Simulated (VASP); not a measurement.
Mg2C:

```
Mg C
1.0
     0.00000    2.88794    2.88794
     2.88794    0.00000    2.88794
     2.88794    2.88794    0.00000
Mg C
2 1
Direct
  0.25000 0.25000 0.25000
  0.75000 0.75000 0.75000
  0.00000 0.00000 0.00000
```

The cell was built from a structure type or drawn by symmetry, and may not be a known phase.

```yaml
Program: VASP 6.6.1
Task: relaxation of cell and atoms
Functional: PBE
Potentials_or_basis: VASP PAW PBE potentials, release 64 (Mg, C)
Cutoff: 600 eV
k_mesh: 6 × 6 × 6
Occupations: gaussian, width 0.1 eV
Spin: no spin polarisation
```

At the start: pressure -11.2 GPa; volume 16.06 Å³/atom.

Task: How do energy, volume and symmetry change on relaxing?

Result: Over 3 steps the energy falls by 102.3 meV/atom and the volume is 13.53 Å³/atom (-15.8 %); space group Fm-3m (No. 225, to 0.1 Å) before and after.

Step by step:
| step | energy change (eV) | largest force (eV/Å) | pressure (GPa) | volume (Å³) |
| --- | --- | --- | --- | --- |
| 1 | 0.0000 | 0.0000 | -11.15 | 48.17 |
| 2 | -0.3064 | 0.0000 | -0.51 | 40.79 |
| 3 | -0.3068 | 0.0000 | -0.02 | 40.58 |

Final structure:
```yaml
crystal:
  lattice:
    - [0.00000, 2.72738, 2.72738]
    - [2.72738, 0.00000, 2.72738]
    - [2.72738, 2.72738, 0.00000]
  atoms:
    - { symbol: Mg, position: [0.25000, 0.25000, 0.25000] }
    - { symbol: Mg, position: [0.75000, 0.75000, 0.75000] }
    - { symbol: C, position: [0.00000, 0.00000, 0.00000] }
```

Caveat: the volume moved by over 15 % at a fixed basis, so the end points are rough.

Cost: the PBE cell relaxation behind this (3 atoms in its input) took 43 s of wall time on one MPI rank of Intel Xeon 8259CL. Command: `mpirun -np 1 vasp_std > vasp.out`. The host was shared, so the time is rough.
